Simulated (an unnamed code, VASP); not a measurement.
**Two plane-wave programs on Zn3Cu**

```
Zn Cu
1.0
    -2.55850    2.55850    2.55850
     2.55850   -2.55850    2.55850
     2.55850    2.55850   -2.55850
Zn Cu
3 1
Direct
  0.00000 0.50000 0.50000
  0.50000 0.00000 0.50000
  0.50000 0.50000 0.00000
  0.00000 0.00000 0.00000
```

Change from the starting cell: species swapped into the Sb3Au type (Im-3m, No. 229).

Alike in both runs: functional PBE; k mesh 6 × 6 × 6; occupations gaussian, width 0.1 eV; no spin polarisation.

The unnamed code relaxed the structure, and its values are those at the end. VASP's run is a single point on that final structure, the one shown.

```csv
,VASP,unnamed code
version,VASP 6.6.1,unnamed code
potentials or method,"VASP PAW PBE potentials, release 64 (Zn, Cu), cutoff 600 eV","scalar-relativistic, plane waves, PAW"
valence electrons in the cell,47,55
```

The unnamed code gave:

- gap on the k mesh at the Fermi level (eV): none
- pressure (GPa): 0.0

Task: Estimate VASP's values.

Result: gap on the k mesh at the Fermi level (eV): none; pressure (GPa): 0.2.

A gap of «none» marks a metal or a gap that the smearing closes. VASP's potentials hold 47 valence electrons a cell and the unnamed code's 55, so a difference there can come from the potentials and not from the codes.

How long it took:

|  | unnamed code | VASP |
| --- | --- | --- |
| wall time | 9.3 s | not given |
| run on | 1 thread | 1 core |
| processor | AMD EPYC 7R32 (Zen 2) | Intel Xeon 6975P-C (Granite Rapids) |
| launch command | `dft run input.yaml --threads 1 --pin off --max-ram 2560MiB --backend cpu --events-out ev --progress --plain --runs-dir out` | `mpirun -np 1 vasp_std > vasp.out` |

Each time is that of a single run on a host shared with other jobs, which can slow it. The unnamed code's time covers its whole relaxation, of 5 steps. The unnamed code was a development build.
